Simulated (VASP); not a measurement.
A run of VASP 6.6.1 is set up as follows.

File INCAR:

```
PREC = Accurate ; ENCUT = 500
EDIFF = 1E-7 ; ISMEAR = 0
SIGMA = 0.05 ; LREAL = F
LASPH = T ; NELM = 120
ALGO = Normal ; ISIF = 3
LWAVE = F ; LCHARG = F
GGA = PE ; IBRION = 2
NSW = 80 ; EDIFFG = -0.03
GGA_COMPAT = F ; NELMIN = 4
```

File KPOINTS:

```
Automatic mesh
0
Gamma
  6 6 4
```

Contents of POSCAR:

```
Ba
1.0
    4.4720009691      0.0000000000      0.0000000000
   -2.2360004845      3.8728664450      0.0000000000
    0.0000000000      0.0000000000      7.3042682495
Ba
2
Direct
    0.3333333333      0.6666666667      0.7500000000
    0.6666666667      0.3333333333      0.2500000000
```

Potentials or basis: VASP PAW PBE potentials, release 64 (Ba_sv).

Launch:

```bash
$ cat potpaw_PBE.64/Ba_sv/POTCAR > POTCAR
$ mpirun -np 1 vasp_std > vasp.out
```

(1) Predict the band gap on the k mesh.

(2) Estimate the relaxed cell.

(3) What does it give for the relaxed volume?

Results:

(1) zero (bands 10 and 11 overlap by 0.33 eV).

(2) a = 4.465 Å, b = 4.465 Å, c = 7.375 Å, α = 90.00°, β = 90.00°, γ = 120.00°.

(3) 63.66 Å³/atom.

Caveat: spin-orbit coupling is left out, which moves the levels of the heavy elements.

The PBE cell relaxation behind this (2 atoms in its input) took 2.6 min of wall time on one MPI rank of Intel Xeon 8259CL. The host was shared, so the time is rough.
